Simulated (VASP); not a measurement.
Write the native input for VASP 6.6.1 that does the following.

```yaml
Task: single point
Functional: r2SCAN
Potentials_or_basis: VASP PAW PBE potentials, release 64 (In_d, Sb)
Cutoff: 550 eV
k_mesh: 12 × 12 × 8
Occupations: gaussian, width 0.15 eV
Spin: no spin polarisation
Dipole_correction: no
Further_INCAR_settings: ALGO = Normal; EDIFF = 1e-06; NBANDS = 40
```

Crystal: In2Sb.

```
In Sb
1.0
     5.57793    0.00000    0.00000
    -2.78896    4.83063    0.00000
     0.00000    0.00000    6.44732
In Sb
4 2
Direct
  0.66667 0.33333 0.25000
  0.33333 0.66667 0.75000
  0.00000 0.00000 0.50000
  0.00000 0.00000 0.00000
  0.66667 0.33333 0.75000
  0.33333 0.66667 0.25000
```

This cell differs from its parent crystal: strain +0.030 along x and y, +0.000 along z.

These files were run (other wordings do the same):

POSCAR

```
In2Sb
1.0
    5.5779255825      0.0000000000      0.0000000000
   -2.7889627913      4.8306252549      0.0000000000
    0.0000000000      0.0000000000      6.4473186209
In Sb
4 2
Direct
    0.6666666667      0.3333333333      0.2500000000
    0.3333333333      0.6666666667      0.7500000000
    0.0000000000      0.0000000000      0.5000000000
    0.0000000000      0.0000000000      0.0000000000
    0.6666666667      0.3333333333      0.7500000000
    0.3333333333      0.6666666667      0.2500000000
```

INCAR.step1

```
SYSTEM = In2Sb
ALGO = Normal
EDIFF = 1E-5
ENCUT = 550
GGA = PE
GGA_COMPAT = .False.
ISMEAR = 0
LASPH = .True.
LCHARG = .False.
LREAL = .False.
LWAVE = .True.
NBANDS = 40
NELM = 120
PREC = Accurate
SIGMA = 0.15
```

INCAR.step2

```
SYSTEM = In2Sb
ALGO = Normal
EDIFF = 1E-6
ENCUT = 550
GGA_COMPAT = .False.
ISIF = 2
ISMEAR = 0
ISTART = 1
LASPH = .True.
LCHARG = .False.
LMIXTAU = .True.
LREAL = .False.
LWAVE = .False.
METAGGA = R2SCAN
NBANDS = 40
NELM = 120
PREC = Accurate
SIGMA = 0.15
```

KPOINTS

```
k-points
0
Gamma
  12 12 8
  0 0 0
```

Potentials or basis: VASP PAW PBE potentials, release 64 (In_d, Sb).

Run with:

```bash
$ cat potpaw_PBE.64/In_d/POTCAR potpaw_PBE.64/Sb/POTCAR > POTCAR
$ cp INCAR.step1 INCAR
$ mpirun -np 1 vasp_std > vasp.out
$ cp INCAR.step2 INCAR
$ mpirun -np 1 vasp_std > vasp.out
```

It gave:

```yaml
Pressure: -2.2 GPa
Band_gap_on_the_k_mesh: zero (bands 31 and 32 overlap by 2.06 eV)
```

Caveat: the cell differs from its parent crystal (strain +0.030 along x and y, +0.000 along z); the PAW data sets were made with another functional, which shifts forces and pressure a little; spin-orbit coupling is left out, which moves the levels of the heavy elements.

It took 74 min on 1 thread of Oxide Virtual Turin-like Processor, with other jobs on the host, peak memory 0.72 GiB.
